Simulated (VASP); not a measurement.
# TiS2 in VASP: single point with PBEsol+D4

Aim: the single point of TiS2 with PBEsol+D4.

Program: VASP 6.6.1. These are calculated values, not measurements. Logs are shortened: lines on timing, memory, paths and dates and some standing lists are left out, and cuts for length are marked.

### 1 The cell of the first run

The cell holds a slab with vacuum, 3 atoms: a = 3.294 Å, b = 3.294 Å, c = 24.420 Å, α = 90.00°, β = 90.00°, γ = 120.00°.

### 2 Single point, PBEsol+D4

INCAR

```
SYSTEM = TiS2
PREC = Accurate ; ENCUT = 400
EDIFF = 1E-6 ; ISMEAR = 0
SIGMA = 0.04 ; LREAL = .False.
LASPH = .True. ; NELM = 120
ALGO = Normal ; ISIF = 2
LWAVE = .False. ; LCHARG = .False.
LDIPOL = .True. ; IDIPOL = 3
DIPOL = 0.5 0.5 0.625 ; GGA = PS
IVDW = 13 ; NBANDS = 19
GGA_COMPAT = .False. ; NELMDL = -8
```

KPOINTS

```
Automatic mesh
0
Gamma
  12 12 1
  0 0 0
```

POSCAR

```
TiS2
1.0
    3.2937308769      0.0000000000      0.0000000000
   -1.6468654384      2.8524546126      0.0000000000
    0.0000000000      0.0000000000     24.4200000000
S Ti
2 1
Direct
    0.0000000000      0.0000000000      0.5660406325
    0.6666666667      0.3333333333      0.6843219164
    0.3333333333      0.6666666667      0.6250697670
```

Potentials or basis: VASP PAW PBE potentials, release 64 (S, Ti_sv).

Run with:

```
> cat potpaw_PBE.64/S/POTCAR potpaw_PBE.64/Ti_sv/POTCAR > POTCAR
> mpirun -np 1 vasp_std > vasp.out
```

OUTCAR:

```text
SYSTEM = TiS2
   PREC = Accurate
   ENCUT = 400
   EDIFF = 1E-6
   ISMEAR = 0
   LREAL = .False.
   LASPH = .True.
   NELM = 120
   ISIF = 2
   GGA = PS
   IVDW = 13
   NELMDL = -8

 ion  position               nearest neighbor table
   1  0.000  0.000  0.566-   3 2.39   3 2.39   3 2.39
   2  0.667  0.333  0.684-   3 2.39   3 2.39   3 2.39
   3  0.333  0.667  0.625-   1 2.39   1 2.39   1 2.39   2 2.39   2 2.39   2 2.39

  LATTYP: Found a hexagonal cell.
 ALAT       =     3.2937308769
 C/A-ratio  =     7.4140847910

  Lattice vectors:

 A1 = (   3.2937308769,   0.0000000000,   0.0000000000)
 A2 = (  -1.6468654384,   2.8524546126,   0.0000000000)
 A3 = (   0.0000000000,   0.0000000000,  24.4200000000)

Analysis of symmetry for initial positions (statically):
=====================================================================
 Subroutine PRICEL returns:
 Original cell was already a primitive cell.

 Routine SETGRP: Setting up the symmetry group for a
 hexagonal supercell.

 Subroutine GETGRP returns: Found  6 space group operations
 (whereof  6 operations were pure point group operations)
 out of a pool of 24 trial point group operations.

The static configuration has the point symmetry C_3v.

Analysis of symmetry for dynamics (positions and initial velocities):
=====================================================================
 Subroutine PRICEL returns:
 Original cell was already a primitive cell.

 Routine SETGRP: Setting up the symmetry group for a
 hexagonal supercell.

 Subroutine GETGRP returns: Found  6 space group operations
 (whereof  6 operations were pure point group operations)
 out of a pool of 24 trial point group operations.

The dynamic configuration has the point symmetry C_3v.

 Subroutine INISYM returns: Found  6 space group operations
 (whereof  6 operations are pure point group operations),
 and found     1 'primitive' translations

----------------------------------------------------------------------------------------

                                     Primitive cell

  volume of cell :     229.4312

  direct lattice vectors                    reciprocal lattice vectors
     3.293730877  0.000000000  0.000000000     0.303607076  0.175287627  0.000000000
    -1.646865438  2.852454613  0.000000000     0.000000000  0.350575254  0.000000000
     0.000000000  0.000000000 24.420000000     0.000000000  0.000000000  0.040950041

  length of vectors
     3.293730877  3.293730877 24.420000000     0.350575254  0.350575254  0.040950041

  position of ions in fractional coordinates (direct lattice)
     0.000000000  0.000000000  0.566040632
     0.666666667  0.333333333  0.684321916
     0.333333333  0.666666667  0.625069767

  ion indices of the primitive-cell ions
   primitive index   ion index
                 1           1
                 2           2
                 3           3

----------------------------------------------------------------------------------------

 KPOINTS: Automatic mesh

Automatic generation of k-mesh.
 Grid dimensions read from file:
 generate k-points for:   12   12    1

 Generating k-lattice:

  Cartesian coordinates                     Fractional coordinates (reciprocal lattice)
     0.025300590  0.014607302  0.000000000     0.083333333 -0.000000000  0.000000000
     0.000000000  0.029214604  0.000000000     0.000000000  0.083333333  0.000000000
     0.000000000  0.000000000  0.040950041     0.000000000  0.000000000  1.000000000

  Length of vectors
     0.029214604  0.029214604  0.040950041

  Shift w.r.t. Gamma in fractional coordinates (k-lattice)
     0.000000000  0.000000000  0.000000000

 Subroutine IBZKPT returns following result:
 ===========================================

 Found     19 irreducible k-points:

 Following reciprocal coordinates:
            Coordinates               Weight
  0.000000  0.000000  0.000000      1.000000
  0.083333 -0.000000  0.000000      6.000000
  0.166667  0.000000  0.000000      6.000000
  0.250000 -0.000000  0.000000      6.000000
  0.333333  0.000000  0.000000      6.000000
  0.416667  0.000000  0.000000      6.000000
[... 11 lines left out ...]
  0.333333  0.250000  0.000000     12.000000
  0.333333  0.333333  0.000000      2.000000
   k-points           NKPTS =     19   k-points in BZ     NKDIM =     19   number of bands    NBANDS=     19
   number of dos      NEDOS =    301   number of ions     NIONS =      3
   total plane-waves  NPLWV =  92160
   dimension x,y,z NGX =    24 NGY =   24 NGZ =  160
   dimension x,y,z NGXF=    48 NGYF=   48 NGZF=  320
   ions per type =               2   1
   NGX,Y,Z   is equivalent  to a cutoff of  12.11, 12.11, 10.89 a.u.
   NGXF,Y,Z  is equivalent  to a cutoff of  24.23, 24.23, 21.78 a.u.
 SYSTEM =  TiS2
   PREC   = accura    normal or accurate (medium, high low for compatibility)
   ISTART =      0    job   : 0-new  1-cont  2-samecut
   ICHARG =      2    charge: 1-file 2-atom 10-const
   ISPIN  =      1    spin polarized calculation?
   LNONCOLLINEAR =      F non collinear calculations
   LSORBIT =      F    spin-orbit coupling
   LASPH  =      T    aspherical Exc in radial PAW
   ENCUT  =  400.0 eV  29.40 Ry    5.42 a.u.   5.37  5.37 39.82*2*pi/ulx,y,z
   NELM   =    120;   NELMIN=  2; NELMDL= -8     # of ELM steps
   EDIFF  = 0.1E-05   stopping-criterion for ELM
   LREAL  =      F    real-space projection
   EDIFFG = 0.1E-04   stopping-criterion for IOM
   NSW    =      0    number of steps for IOM
   IBRION =     -1    ionic relax: 0-MD 1-quasi-New 2-CG
   NFREE  =      0    steps in history (QN), initial steepest desc. (CG)
   ISIF   =      2    stress and relaxation
   ISYM   =      2    0-nonsym 1-usesym 2-fastsym
   POTIM  = 0.5000    time-step for ionic-motion
   TEBEG  =    0.0;   TEEND  =   0.0 temperature during run
   PSTRESS=    0.0 pullay stress
   NELECT =      24.0000    total number of electrons
   NUPDOWN=      -1.0000    fix difference up-down
   EMIN   =  10.00;   EMAX   =-10.00  energy-range for DOS
   EFERMI =   0.00;   METHOD = LEGACY
   ISMEAR =     0;   SIGMA  =   0.04  broadening in eV -4-tet -1-fermi 0-gaus
   EFERMI_NEDOS =   21; number of points for ismear=-14 and -15
   IALGO  =     38    algorithm
   IMIX   =      4    mixing-type and parameters
     AMIX     =   0.40;   BMIX     =  1.00
     AMIX_MAG =   1.60;   BMIX_MAG =  1.00
  volume/ion in A,a.u.               =      76.48       516.09
  Fermi-wavevector in a.u.,A,eV,Ry     =   0.771367  1.457672  8.095563  0.595007
  Thomas-Fermi vector in A             =   1.872770
   LORBIT       =      0    0 simple, 1 ext, 2 COOP (PROOUT), +10 PAW based schemes
   GGA     = PS    functional components
   LHFCALC =     F    Hartree Fock is set to
   AEXX    =    0.0000 exact exchange contribution
   IVDW    =    13    specifies the selected vdW correction
   LEPSILON=     F    determine dielectric tensor
   LRPA    =     F    only Hartree local field effects (RPA)
 non-spin polarized calculation
 Gauss-broadening in eV      SIGMA  =   0.04
  energy-cutoff  :      400.00
  volume of cell :      229.43
 maximum number of plane-waves:      4213
 NGX is ok and might be reduce to    24
   NGX = 11   NGY = 11   NGZ = 79

 dipolmoment           0.000000      0.000000     -0.000100 electrons x Angstroem

 number of electron      24.0000002 magnetization

 dipolmoment           0.000000      0.000000      0.000753 electrons x Angstroem

 Free energy of the ion-electron system (eV)
  ---------------------------------------------------
  ext. energy  EPLUGINS =         0.00000000
  ---------------------------------------------------
  free energy    TOTEN  =       -21.04851504 eV

  energy without entropy =      -21.04784318  energy(sigma->0) =      -21.04817911

 E-fermi :  -2.9990     XC(G=0):  -2.9010

 val. band max:       -3.0049393422   @ k =   0.5000  -0.0000   0.0000
 cond. band min:      -2.9501970715   @ k =   0.4167   0.0000   0.0000
 fundamental gap:      0.0547422706
 Fermi energy:        -2.9990452052

 k-point     1 :       0.0000    0.0000    0.0000
  band No.  band energies     occupation
      1     -60.1231      2.00000
      2     -36.4937      2.00000
      3     -36.4103      2.00000
      4     -36.4103      2.00000
      5     -16.7443      2.00000
      6     -15.5102      2.00000
[... 11 lines left out ...]
     18       2.3333      0.00000
     19       2.4959      0.00000

 k-point     2 :       0.0833   -0.0000    0.0000
  band No.  band energies     occupation
      1     -60.1218      2.00000
      2     -36.4910      2.00000
      3     -36.4233      2.00000
      4     -36.4133      2.00000
      5     -16.6517      2.00000
      6     -15.4741      2.00000
[... 11 lines left out ...]
     18       2.4820      0.00000
     19       2.6304      0.00000

 k-point     3 :       0.1667    0.0000    0.0000
  band No.  band energies     occupation
      1     -60.1181      2.00000
      2     -36.4838      2.00000
      3     -36.4586      2.00000
      4     -36.4212      2.00000
      5     -16.3858      2.00000
      6     -15.3724      2.00000
[... 11 lines left out ...]
     18       2.8757      0.00000
     19       3.0172      0.00000

 k-point     4 :       0.2500   -0.0000    0.0000
  band No.  band energies     occupation
      1     -60.1132      2.00000
      2     -36.5069      2.00000
      3     -36.4736      2.00000
      4     -36.4320      2.00000
      5     -15.9873      2.00000
      6     -15.2244      2.00000
[... 297 lines left out ...]
     18       4.6260      0.00000
     19       4.8394      0.00000

 k-point    18 :       0.3333    0.2500    0.0000
  band No.  band energies     occupation
      1     -60.1013      2.00000
      2     -36.5662      2.00000
      3     -36.5107      2.00000
      4     -36.4502      2.00000
      5     -14.8491      2.00000
      6     -14.7776      2.00000
[... 11 lines left out ...]
     18       4.7010      0.00000
     19       4.9411      0.00000

 k-point    19 :       0.3333    0.3333    0.0000
  band No.  band energies     occupation
      1     -60.1006      2.00000
      2     -36.5425      2.00000
      3     -36.5422      2.00000
      4     -36.4489      2.00000
      5     -14.7707      2.00000
      6     -14.7537      2.00000
[... 11 lines left out ...]
     18       4.7293      0.00000
     19       5.4613      0.00000

------------------------ aborting loop because EDIFF is reached ----------------------------------------

 vacuum level on the upper side and lower side of the slab       (xc-potential included)         0.000        -0.014

  DFT-D4 for vdW energy calculation

  Edisp (eV):   -0.34792

  FORCE on cell =-STRESS in cart. coord.  units (eV):
  Direction    XX          YY          ZZ          XY          YZ          ZX
  --------------------------------------------------------------------------------------
  -------------------------------------------------------------------------------------
  Total       0.78101     0.78101    -0.06535     0.00000    -0.00000    -0.00000
  in kB       5.45396     5.45396    -0.45636     0.00000    -0.00000    -0.00000
  external pressure =        3.48 kB  Pullay stress =        0.00 kB

 VOLUME and BASIS-vectors are now :
 -----------------------------------------------------------------------------
  energy-cutoff  :      400.00
  volume of cell :      229.43
      direct lattice vectors                 reciprocal lattice vectors
     3.293730877  0.000000000  0.000000000     0.303607076  0.175287627  0.000000000
    -1.646865438  2.852454613  0.000000000     0.000000000  0.350575254  0.000000000
     0.000000000  0.000000000 24.420000000     0.000000000  0.000000000  0.040950041

 POSITION                                       TOTAL-FORCE (eV/Angst)
 -----------------------------------------------------------------------------------
      0.00000      0.00000     13.82271        -0.000000      0.000000     -0.031771
      1.64687      0.95082     16.71114         0.000000     -0.000000     -0.012659
     -0.00000      1.90164     15.26420         0.000000     -0.000000      0.044430
 -----------------------------------------------------------------------------------
    total drift:                                0.000000     -0.000000     -0.000298

  FREE ENERGIE OF THE ION-ELECTRON SYSTEM (eV)
  ---------------------------------------------------
  free  energy   TOTEN  =       -21.3964317578 eV

  energy  without entropy=      -21.3957599007  energy(sigma->0) =      -21.39609583

 vacuum level on the upper side and lower side of the slab         2.755         2.741
```

Wall time 84 s (1 thread of Intel Xeon (Emerald Rapids), shared host); peak memory 0.3 GiB.

Results:

| Quantity | Value |
| --- | --- |
| Free energy | -21.3964 eV |
| Largest force | 0.044 eV/Å |
| Band gap on the k mesh | zero (bands 12 and 13 overlap by 0.39 eV) |
| Dispersion energy per atom | -0.116 eV |

Forces in eV/Å, atoms in the order of the input:
```
S    0.000  0.000 -0.032
S    0.000  0.000 -0.013
Ti   0.000  0.000  0.044
```

Caveat: the PAW data sets were made with another functional, which shifts forces and pressure a little.

The gap in the log of VASP goes by the Fermi energy; the results here count the filled bands.